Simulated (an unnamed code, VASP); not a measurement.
## Ba2Al: VASP beside the unnamed code

The input INCAR:

```
SYSTEM = Ba2Al
PREC = Accurate
ENCUT = 600
EDIFF = 1E-6
ISMEAR = 0
SIGMA = 0.1
LREAL = .FALSE.
LASPH = .TRUE.
NELM = 80
ALGO = Fast
ISIF = 3
LWAVE = .FALSE.
LCHARG = .FALSE.
GGA = PE
IBRION = 2
NSW = 100
EDIFFG = -0.01
```

KPOINTS

```
regular mesh
0
G
  10 10 10
  0 0 0
```

Contents of POSCAR:

```
Ba2Al
1.0
    0.0000000000      4.1550837289      4.1550837289
    4.1550837289      0.0000000000      4.1550837289
    4.1550837289      4.1550837289      0.0000000000
Ba Al
2 1
Direct
    0.2500000000      0.2500000000      0.2500000000
    0.7500000000      0.7500000000      0.7500000000
    0.0000000000      0.0000000000      0.0000000000
```

Input for the unnamed code:

```yaml
crystal:
  lattice:
    - [0.0, 4.1550837289, 4.1550837289]
    - [4.1550837289, 0.0, 4.1550837289]
    - [4.1550837289, 4.1550837289, 0.0]
  atoms:
    - { symbol: Ba, position: [0.25, 0.25, 0.25] }
    - { symbol: Ba, position: [0.75, 0.75, 0.75] }
    - { symbol: Al, position: [0.0, 0.0, 0.0] }
basis:
  ecutwfc: 420
kpoints:
  mp_grid: { grid: [10, 10, 10] }
hamiltonian:
  xc: pbe
scf:
  occupations: { method: gaussian, width: 0.1 }
output:
  forces: true
  stress: true
  eigenvalues: true
relax:
  adjacent_minimum: "off"
  f_tol: 0.01
  max_steps: 80
  cell: { stress_tol: 0.05 }
```

Alike in both runs: task relaxation of cell and atoms; functional PBE; k mesh 10 × 10 × 10; occupations gaussian, width 0.1 eV; no spin polarisation.

|  | VASP | unnamed code |
| --- | --- | --- |
| version | VASP 6.6.1 | unnamed code |
| potentials or method | VASP PAW PBE potentials, release 64 (Ba_sv, Al) | scalar-relativistic, plane waves, PAW |
| plane-wave cutoff (eV) | 600 | 420 |
| valence electrons in the cell | 23 | 23 |

The unnamed code gave:

| Quantity | Value |
| --- | --- |
| gap on the k mesh at the Fermi level, each at its own relaxed structure (eV) | none |
| relaxed volume (Å³/atom) | 47.99 |
| relaxed length of the cell vector where the two differ most in proportion (Å) | 5.883 |

Problem. Estimate VASP's values.

Solution. gap on the k mesh at the Fermi level, each at its own relaxed structure (eV): none; relaxed volume (Å³/atom): 48.53; relaxed length of the cell vector where the two differ most in proportion (Å): 5.905.

A gap of «none» marks a metal or a gap that the smearing closes.

Spin-orbit coupling is off throughout.

Cost of the runs:

|  | VASP | unnamed code |
| --- | --- | --- |
| wall time | not given | 16 s |
| run on | 1 core | 1 thread |
| processor | Intel Xeon Platinum 8259CL (Skylake/Cascade Lake) | Intel Xeon Platinum 8488C (Sapphire Rapids) |
| launch command | `mpirun -np 1 vasp_std > vasp.out` | `dft run input.yaml --threads 1 --pin off --max-ram 2560MiB --backend cpu --events-out ev --progress --plain --runs-dir out` |

Each run was timed once on a host shared with other jobs, which can slow it. The unnamed code's time covers its whole relaxation, of 3 steps. The unnamed code was a development build. These times show the scale of the cost.
